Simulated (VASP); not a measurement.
Write the native input for VASP 6.6.1 that does the following.

```yaml
Task: single point
Functional: r2SCAN
Dispersion: rVV10
Potentials_or_basis: VASP PAW PBE potentials, release 64 (Mg, H)
Cutoff: 660 eV
k_mesh: 8 × 8 × 8
Occupations: fermi-dirac, width 0.03 eV
Spin: no spin polarisation
Dipole_correction: no
Further_INCAR_settings: ALGO = Normal; EDIFF = 1e-06; NBANDS = 9
```

The system is MgH2.

```
Mg H
1.0
     0.00000    2.36025    2.36025
     2.36025    0.00000    2.36025
     2.36025    2.36025    0.00000
Mg H
1 2
Direct
  0.00000 0.00000 0.00000
  0.75000 0.75000 0.75000
  0.25000 0.25000 0.25000
```

These files were run (other wordings do the same):

POSCAR

```
MgH2
1.0
    0.0000000000      2.3602475871      2.3602475871
    2.3602475871      0.0000000000      2.3602475871
    2.3602475871      2.3602475871      0.0000000000
Mg H
1 2
Direct
    0.0000000000      0.0000000000      0.0000000000
    0.7500000000      0.7500000000      0.7500000000
    0.2500000000      0.2500000000      0.2500000000
```

INCAR.step1

```
PREC = Accurate
ENCUT = 660
ISMEAR = -1
SIGMA = 0.03
LREAL = False
LASPH = True
NELM = 120
NBANDS = 9
GGA = PE
ALGO = Normal
EDIFF = 1E-5
LWAVE = True
LCHARG = False
GGA_COMPAT = False
```

INCAR.step2

```
PREC = Accurate
ENCUT = 660
EDIFF = 1E-6
ISMEAR = -1
SIGMA = 0.03
LREAL = False
LASPH = True
NELM = 120
ALGO = Normal
ISIF = 2
LWAVE = False
LCHARG = False
METAGGA = R2SCAN
LMIXTAU = True
LUSE_VDW = True
IVDW_NL = 2
BPARAM = 11.95
CPARAM = 0.0093
NBANDS = 9
ISTART = 1
GGA_COMPAT = False
```

KPOINTS

```
regular mesh
0
Gamma
  8 8 8
```

Potentials or basis: VASP PAW PBE potentials, release 64 (Mg, H).

The run is started by

```bash
$ cat potpaw_PBE.64/Mg/POTCAR potpaw_PBE.64/H/POTCAR > POTCAR
$ cp INCAR.step1 INCAR
$ mpirun -np 1 vasp_std > vasp.out
$ cp INCAR.step2 INCAR
$ mpirun -np 1 vasp_std > vasp.out
```

It gave:

```yaml
Pressure: -0.4 GPa
Band_gap_on_the_k_mesh: zero (bands 2 and 3 overlap by 1.01 eV)
```

Caveat: the PAW data sets were made with another functional, which shifts forces and pressure a little.

Wall time 71 s on 1 thread of Intel Xeon 8481C, with other jobs on the host, peak memory 0.27 GiB.
